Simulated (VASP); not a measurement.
# BP (F-43m) in VASP: further runs

The runs below take BP through vibrations by perturbation theory, elastic constants, with LDA.

All numbers are computed with VASP 6.6.1; they aren't measurements. Logs are shortened: lines on timing, memory, paths and dates and some standing lists are left out, and cuts for length are marked.

## 1. The cell of the first run

It takes space group F-43m (No. 216, cubic). Conventional cell: a = 4.400 Å, b = 4.400 Å, c = 4.400 Å, α = 90.00°, β = 90.00°, γ = 90.00°. Within 2.5 Å of B (site symmetry -43m) lie 4 P at 1.91 Å. Within 2.5 Å of P (site symmetry -43m) lie 4 B at 1.91 Å.

## 2. Vibrations by perturbation theory, LDA

File INCAR:

```
ALGO = Normal
EDIFF = 1E-8
ENCUT = 520
GGA = CA
IBRION = 8
ISIF = 2
ISMEAR = 0
LASPH = True
LCHARG = False
LEPSILON = True
LREAL = False
LWAVE = False
NBANDS = 11
NELM = 100
NSW = 1
PREC = Accurate
SIGMA = 0.01
```

File KPOINTS:

```
k-points
0
Gamma
  10 10 10
```

File POSCAR:

```
BP
1.0
    0.0000000000      2.2000780879      2.2000780879
    2.2000780879      0.0000000000      2.2000780879
    2.2000780879      2.2000780879      0.0000000000
B P
1 1
Direct
    0.0000000000      0.0000000000      0.0000000000
    0.7500000000      0.7500000000      0.7500000000
```

Potentials or basis: VASP PAW LDA potentials, release 64 (B, P).

Command:

```bash
$ cat potpaw_LDA.64/B/POTCAR potpaw_LDA.64/P/POTCAR > POTCAR
$ mpirun -np 1 vasp_std > vasp.out
```

OUTCAR:

```text
EDIFF = 1E-8
   ENCUT = 520
   GGA = CA
   IBRION = 8
   ISIF = 2
   ISMEAR = 0
   LASPH = True
   LEPSILON = True
   LREAL = False
   NELM = 100
   NSW = 1
   PREC = Accurate

 ion  position               nearest neighbor table
   1  0.000  0.000  0.000-   2 1.91   2 1.91   2 1.91   2 1.91
   2  0.750  0.750  0.750-   1 1.91   1 1.91   1 1.91   1 1.91

  LATTYP: Found a face centered cubic cell.
 ALAT       =     4.4001561758

  Lattice vectors:

 A1 = (   0.0000000000,   2.2000780879,   2.2000780879)
 A2 = (   2.2000780879,   0.0000000000,   2.2000780879)
 A3 = (   2.2000780879,   2.2000780879,   0.0000000000)

Analysis of symmetry for initial positions (statically):
=====================================================================
 Subroutine PRICEL returns:
 Original cell was already a primitive cell.

 Routine SETGRP: Setting up the symmetry group for a
 face centered cubic supercell.

 Subroutine GETGRP returns: Found 24 space group operations
 (whereof 24 operations were pure point group operations)
 out of a pool of 48 trial point group operations.

The static configuration has the point symmetry T_d .

Analysis of symmetry for dynamics (positions and initial velocities):
=====================================================================
 Subroutine PRICEL returns:
 Original cell was already a primitive cell.

 Routine SETGRP: Setting up the symmetry group for a
 face centered cubic supercell.

 Subroutine GETGRP returns: Found 24 space group operations
 (whereof 24 operations were pure point group operations)
 out of a pool of 48 trial point group operations.

The dynamic configuration has the point symmetry T_d .

 Subroutine INISYM returns: Found 24 space group operations
 (whereof 24 operations are pure point group operations),
 and found     1 'primitive' translations

----------------------------------------------------------------------------------------

                                     Primitive cell

  volume of cell :      21.2983

  direct lattice vectors                    reciprocal lattice vectors
     0.000000000  2.200078088  2.200078088    -0.227264661  0.227264661  0.227264661
     2.200078088  0.000000000  2.200078088     0.227264661 -0.227264661  0.227264661
     2.200078088  2.200078088  0.000000000     0.227264661  0.227264661 -0.227264661

  length of vectors
     3.111380270  3.111380270  3.111380270     0.393633939  0.393633939  0.393633939

  position of ions in fractional coordinates (direct lattice)
     0.000000000  0.000000000  0.000000000
     0.750000000  0.750000000  0.750000000

  ion indices of the primitive-cell ions
   primitive index   ion index
                 1           1
                 2           2

----------------------------------------------------------------------------------------

 KPOINTS: k-points

Automatic generation of k-mesh.
 Grid dimensions read from file:
 generate k-points for:   10   10   10

 Generating k-lattice:

  Cartesian coordinates                     Fractional coordinates (reciprocal lattice)
    -0.022726466  0.022726466  0.022726466     0.100000000  0.000000000  0.000000000
     0.022726466 -0.022726466  0.022726466     0.000000000  0.100000000  0.000000000
[... 484 lines left out ...]
  ---------------------------------------------------
  free energy    TOTEN  =        -0.51183593 eV

  energy without entropy =       -0.51183593

------------------------ aborting loop because EDIFF is reached ----------------------------------------

--------------------------------------- Ionic step        2  -------------------------------------------

------------------------ aborting loop because EDIFF is reached ----------------------------------------

--------------------------------------- Ionic step        3  -------------------------------------------

------------------------ aborting loop because EDIFF is reached ----------------------------------------

 PIEZOELECTRIC TENSOR FIELD DIRECTION 3  (e Angst)
 -----------------------------------------------------------------------------
    -0.00063 -0.36044  0.00000           ( -0.00000 -0.07785  0.00000)
    -0.36044 -0.00063  0.00000           ( -0.07785 -0.00000  0.00000)
     0.00000  0.00000  0.00023           (  0.00000  0.00000 -0.00000)

 PIEZOELECTRIC TENSOR FIELD DIRECTION 3  (C/m^2)
 -----------------------------------------------------------------------------
    -0.00047 -0.27114  0.00000
    -0.27114 -0.00047  0.00000
     0.00000  0.00000  0.00017

--------------------------------------- Ionic step        4  -------------------------------------------

------------------------ aborting loop because EDIFF is reached ----------------------------------------

[... ionic steps 5 to 6 ...]

--------------------------------------- Ionic step        7  -------------------------------------------

 Free energy of the ion-electron system (eV)
  ---------------------------------------------------
  ---------------------------------------------------
  free energy    TOTEN  =        -0.04102809 eV

  energy without entropy =       -0.04102809

------------------------ aborting loop because EDIFF is reached ----------------------------------------

 INTERNAL STRAIN TENSOR  FOR ION    2  DIRECTION 1   (eV/Angst):
 -----------------------------------------------------------------------------
    -0.00922  0.00000  0.00000
     0.00000  0.00747 10.40447
     0.00000 10.40447  0.00747

 MACROSCOPIC STATIC DIELECTRIC TENSOR (including local field effects in DFT)
 ------------------------------------------------------
           9.269966     0.000000     0.000000
           0.000000     9.269966     0.000000
           0.000000    -0.000000     9.269966
 ------------------------------------------------------

 PIEZOELECTRIC TENSOR (including local field effects)  for field in x, y, z        (e  Angst)
          XX          YY          ZZ          XY          YZ          ZX
  --------------------------------------------------------------------------------
  x     0.00000    -0.00000     0.00000     0.00000    -0.35649     0.00000
  y    -0.00000     0.00000     0.00000     0.00000     0.00000    -0.35649
  z     0.00000    -0.00000     0.00000    -0.35649     0.00000     0.00000

 PIEZOELECTRIC TENSOR (including local field effects)  for field in x, y, z        (C/m^2)
          XX          YY          ZZ          XY          YZ          ZX
  --------------------------------------------------------------------------------
  x     0.00000    -0.00000     0.00000     0.00000    -0.26817     0.00000
  y    -0.00000     0.00000     0.00000     0.00000     0.00000    -0.26817
  z     0.00000    -0.00000     0.00000    -0.26817     0.00000     0.00000

 BORN EFFECTIVE CHARGES (including local field effects) (in |e|, cummulative output)
 ---------------------------------------------------------------------------------
 ion    1
    1    -0.82066     0.00000     0.00000
    2     0.00000    -0.82066     0.00000
    3     0.00000     0.00000    -0.82066
 ion    2
    1     0.82066     0.00000     0.00000
    2     0.00000     0.82066     0.00000
    3     0.00000     0.00000     0.82066

 INTERNAL STRAIN TENSOR FOR ION    2 for displacements in x,y,z  (eV/Angst):
          X           Y           Z          XY          YZ          ZX
  --------------------------------------------------------------------------------
  x    -0.00000    -0.00000    -0.00000     0.00000    10.40447     0.00000
  y    -0.00000    -0.00000    -0.00000     0.00000     0.00000    10.40447
  z    -0.00000    -0.00000    -0.00000    10.40447     0.00000     0.00000

 SECOND DERIVATIVES (NOT SYMMETRIZED)
 ------------------------------------
               1X          1Y          1Z          2X          2Y          2Z
  1X   -22.329593    0.000000    0.000000   22.329593    0.000000    0.000000
  1Y     0.000000  -22.329593    0.000000    0.000000   22.329593    0.000000
  1Z     0.000000    0.000000  -22.329593    0.000000    0.000000   22.329593
  2X    22.328001    0.000000    0.000000  -22.328001    0.000000    0.000000
  2Y     0.000000   22.328001    0.000000    0.000000  -22.328001    0.000000
  2Z     0.000000    0.000000   22.328001    0.000000    0.000000  -22.328001

 Eigenvectors and eigenvalues of the dynamical matrix
 ----------------------------------------------------

   1 f  =   26.095508 THz   163.962910 2PiTHz  870.452440 cm-1   107.922299 meV
             X         Y         Z           dx          dy          dz
      0.000000  0.000000  0.000000     0.000000    0.860979    0.000000
      3.300117  3.300117  3.300117     0.000000   -0.508641    0.000000
[... 21 lines left out ...]
   6 f/i=    0.000407 THz     0.002560 2PiTHz    0.013589 cm-1     0.001685 meV
             X         Y         Z           dx          dy          dz
      0.000000  0.000000  0.000000     0.000000    0.000000   -0.508641
      3.300117  3.300117  3.300117     0.000000    0.000000   -0.860979

--------------------------------------------------------------------------------------------------------

 MACROSCOPIC STATIC DIELECTRIC TENSOR IONIC CONTRIBUTION
 ------------------------------------------------------
           0.256263     0.000000    -0.000000
           0.000000     0.256263    -0.000000
          -0.000000    -0.000000     0.256263
 ------------------------------------------------------

 ELASTIC MODULI CONTR FROM IONIC RELAXATION (kBar)
 Direction    XX          YY          ZZ          XY          YZ          ZX
 --------------------------------------------------------------------------------
 XX          -0.0000     -0.0000     -0.0000      0.0000      0.0000      0.0000
 YY          -0.0000     -0.0000     -0.0000      0.0000      0.0000      0.0000
 ZZ          -0.0000     -0.0000     -0.0000      0.0000      0.0000      0.0000
 XY           0.0000      0.0000      0.0000   -382.1854      0.0000      0.0000
 YZ           0.0000      0.0000      0.0000      0.0000   -382.1854     -0.0000
 ZX           0.0000      0.0000      0.0000      0.0000     -0.0000   -382.1854
 --------------------------------------------------------------------------------

 PIEZOELECTRIC TENSOR IONIC CONTR  for field in x, y, z        (C/m^2)
          XX          YY          ZZ          XY          YZ          ZX
  --------------------------------------------------------------------------------
  x    -0.00000    -0.00000    -0.00000    -0.00000     0.29448     0.00000
  y    -0.00000    -0.00000    -0.00000    -0.00000     0.00000     0.29448
  z    -0.00000    -0.00000    -0.00000     0.29448    -0.00000    -0.00000
```

Run time: 8.4 min. Hardware: 1 thread of AMD EPYC 7R13, shared host; peak memory 0.18 GiB.

What came out:

| Property | Result |
| --- | --- |
| Electronic dielectric tensor (diagonal) | 9.27 |
| Born charges (mean of the diagonal) | B -0.82; P +0.82 e |
| Highest phonon frequency at Γ, LO-TO splitting left out | 870 cm⁻¹ |

Phonon frequencies in cm⁻¹ (negative: imaginary):
```tsv
q point	frequencies
(0.000, 0.000, 0.000)	0 0 0 870 870 870
```

Electronic dielectric tensor:
```
9.27 0.00 0.00
0.00 9.27 0.00
0.00 0.00 9.27
```

Born effective charge tensors (e):
atom 1, B
```
-0.82  0.00  0.00
 0.00 -0.82  0.00
 0.00  0.00 -0.82
```
atom 2, P
```
0.82 0.00 0.00
0.00 0.82 0.00
0.00 0.00 0.82
```

Caveat: the cell wasn't relaxed at this level first, which shifts response properties.

## 3. Vibrations by perturbation theory, LDA

This run uses another cell than the first one, of 9.91 Å³/atom, 0.930 times its volume.

File INCAR:

```
PREC = Accurate
ENCUT = 520
EDIFF = 1E-8
ISMEAR = 0
SIGMA = 0.01
LREAL = False
LASPH = True
NELM = 100
ALGO = Normal
ISIF = 2
LWAVE = False
LCHARG = False
GGA = CA
IBRION = 8
NSW = 1
LEPSILON = True
```

File KPOINTS:

```
regular mesh
0
Gamma
  12 12 12
```

File POSCAR:

```
BP
1.0
    0.0000000000      2.1476551607      2.1476551607
    2.1476551607      0.0000000000      2.1476551607
    2.1476551607      2.1476551607      0.0000000000
B P
1 1
Direct
    0.0000000000      0.0000000000      0.0000000000
    0.7500000000      0.7500000000      0.7500000000
```

Potentials or basis: VASP PAW LDA potentials, release 64 (B, P).

Command:

```bash
$ cat potpaw_LDA.64/B/POTCAR potpaw_LDA.64/P/POTCAR > POTCAR
$ mpirun -np 1 vasp_std > vasp.out
```

OUTCAR:

```text
PREC = Accurate
   ENCUT = 520
   EDIFF = 1E-8
   ISMEAR = 0
   LREAL = False
   LASPH = True
   NELM = 100
   ISIF = 2
   GGA = CA
   IBRION = 8
   NSW = 1
   LEPSILON = True

 ion  position               nearest neighbor table
   1  0.000  0.000  0.000-   2 1.86   2 1.86   2 1.86   2 1.86
   2  0.750  0.750  0.750-   1 1.86   1 1.86   1 1.86   1 1.86

  LATTYP: Found a face centered cubic cell.
 ALAT       =     4.2953103214

[... 591 lines left out ...]
      3.221483  3.221483  3.221483    -0.508623    0.000000    0.000000
[... 21 lines left out ...]
   6 f/i=    0.001025 THz     0.006439 2PiTHz    0.034182 cm-1     0.004238 meV
             X         Y         Z           dx          dy          dz
      0.000000  0.000000  0.000000    -0.005195   -0.035462    0.507358
      3.221483  3.221483  3.221483    -0.008794   -0.060030    0.858849

--------------------------------------------------------------------------------------------------------

 MACROSCOPIC STATIC DIELECTRIC TENSOR IONIC CONTRIBUTION
 ------------------------------------------------------
           0.399910    -0.000000     0.000000
          -0.000000     0.399910    -0.000000
           0.000000    -0.000000     0.399910
 ------------------------------------------------------

 ELASTIC MODULI CONTR FROM IONIC RELAXATION (kBar)
 Direction    XX          YY          ZZ          XY          YZ          ZX
 --------------------------------------------------------------------------------
 XX          -0.0000      0.0000      0.0000      0.0000     -0.0000      0.0000
 YY           0.0000     -0.0000     -0.0000      0.0000      0.0000      0.0000
 ZZ           0.0000     -0.0000     -0.0000     -0.0000      0.0000      0.0000
 XY           0.0000      0.0000     -0.0000   -663.2866      0.0000      0.0000
 YZ          -0.0000      0.0000      0.0000      0.0000   -663.2866      0.0000
 ZX           0.0000      0.0000      0.0000      0.0000      0.0000   -663.2866
 --------------------------------------------------------------------------------

 PIEZOELECTRIC TENSOR IONIC CONTR  for field in x, y, z        (C/m^2)
          XX          YY          ZZ          XY          YZ          ZX
  --------------------------------------------------------------------------------
  x     0.00000    -0.00000    -0.00000    -0.00000     0.48462    -0.00000
  y    -0.00000    -0.00000    -0.00000    -0.00000    -0.00000     0.48462
  z    -0.00000    -0.00000     0.00000     0.48462     0.00000     0.00000
```

OSZICAR:

```text
N       E                     dE             d eps       ncg     rms          rms(c)
DAV:   1     0.870820534077E+01    0.87082E+01   -0.42548E+03  1152   0.913E+02
DAV:   2    -0.152027344303E+02   -0.23911E+02   -0.22728E+02  1808   0.119E+02
DAV:   3    -0.154247525173E+02   -0.22202E+00   -0.22202E+00  1352   0.150E+01
DAV:   4    -0.154251502783E+02   -0.39776E-03   -0.39776E-03  1848   0.646E-01
[... 142 lines left out ...]
RMM:   6    -0.408133697786E-01    0.18405E-05    0.12596E-06  7530   0.123E-03    0.327E-03
RMM:   7    -0.408143449196E-01   -0.97514E-06    0.67374E-07  7613   0.713E-04    0.169E-04
RMM:   8    -0.408135412418E-01    0.80368E-06    0.18902E-07  7685   0.175E-04    0.996E-05
RMM:   9    -0.408132469926E-01    0.29425E-06    0.31556E-08  7875   0.701E-05    0.125E-05
RMM:  10    -0.408132442849E-01    0.27078E-08   -0.21335E-08  7909   0.104E-05    0.810E-06
 Linear response finished
```

Wall time 2.9 min (1 thread of Intel Xeon 6455B, shared host); peak memory 0.23 GiB.

Results:

```
Electronic dielectric tensor (diagonal)                 : 9.21
Born charges (mean of the diagonal)                     : B -1.06; P +1.06 e
Highest phonon frequency at Γ, LO-TO splitting left out : 935 cm⁻¹
```

Phonon frequencies in cm⁻¹ (negative: imaginary):
| q point | frequencies |
| --- | --- |
| (0.000, 0.000, 0.000) | 0 0 0 935 935 935 |

Electronic dielectric tensor:
```
9.21 0.00 0.00
0.00 9.21 0.00
0.00 0.00 9.21
```

Born effective charge tensors (e):
atom 1, B
```
-1.06  0.00  0.00
 0.00 -1.06  0.00
 0.00  0.00 -1.06
```
atom 2, P
```
1.06 0.00 0.00
0.00 1.06 0.00
0.00 0.00 1.06
```

Caveat: the cell wasn't relaxed at this level first, which shifts response properties.

## 4. Elastic constants, LDA

This run uses another cell than the first one, of 10.21 Å³/atom, 0.959 times its volume.

File INCAR:

```
ALGO = Normal ; EDIFF = 1E-8
ENCUT = 600 ; GGA = CA
IBRION = 6 ; ISIF = 3
ISMEAR = 0 ; LASPH = T
LCHARG = T ; LREAL = F
LWAVE = F ; NBANDS = 11
NELM = 60 ; NFREE = 2
NSW = 1 ; POTIM = 0.015
PREC = Accurate ; SIGMA = 0.01
```

File KPOINTS:

```
k-points
0
Gamma
  12 12 12
```

File POSCAR:

```
BP
1.0
    0.0000000000      2.1692282038      2.1692282038
    2.1692282038      0.0000000000      2.1692282038
    2.1692282038      2.1692282038      0.0000000000
B P
1 1
Direct
    0.0000000000      0.0000000000      0.0000000000
    0.7500000000      0.7500000000      0.7500000000
```

Command:

```bash
$ cat potpaw_LDA.64/B/POTCAR potpaw_LDA.64/P/POTCAR > POTCAR
$ mpirun -np 1 vasp_std > vasp.out
```

Run time: 6.4 min. Hardware: 1 thread of Intel Xeon 6975P-C (Granite Rapids), shared host; peak memory 0.33 GiB.

It converged, with:

```yaml
Elastic_constants_C11_C12_C44: 449, 154, 229 GPa
Voigt_bulk_modulus: 253 GPa
Highest_phonon_frequency_at_Γ_LO-TO_splitting_left_out: 907 cm⁻¹
```

Phonon frequencies in cm⁻¹ (negative: imaginary):
```
              q point        frequencies
(0.000, 0.000, 0.000)  0 0 0 907 907 907
```

Elastic tensor in Voigt notation (GPa, in the Cartesian axes of the cell as first typed):
```
449 154 154   0   0   0
154 449 154   0   0   0
154 154 449   0   0   0
  0   0   0 229   0   0
  0   0   0   0 229   0
  0   0   0   0   0 229
```

Clamped-ion elastic tensor (GPa):
```
449 154 154   0   0   0
154 449 154   0   0   0
154 154 449   0   0   0
  0   0   0 286   0   0
  0   0   0   0 286   0
  0   0   0   0   0 286
```

Note on the elastic constants: the cell is under a pressure of 21.8 GPa, the mean of the first three numbers on OUTCAR's first "in kB" line. VASP's IBRION = 6 tables leave the pressure out of the nine constants of the upper-left block (C11, C12, …, C33). This is a convention, and it matters only for a stressed cell: the moduli and the test of stability need the slopes of stress against strain, which include it. So 21.8 GPa was added to those nine, and the others, such as C44, are unchanged. That makes C11 449 GPa in place of 427, and the Voigt bulk modulus 253 GPa in place of 231.

Caveat: the cell is under stress, which shifts elastic constants.
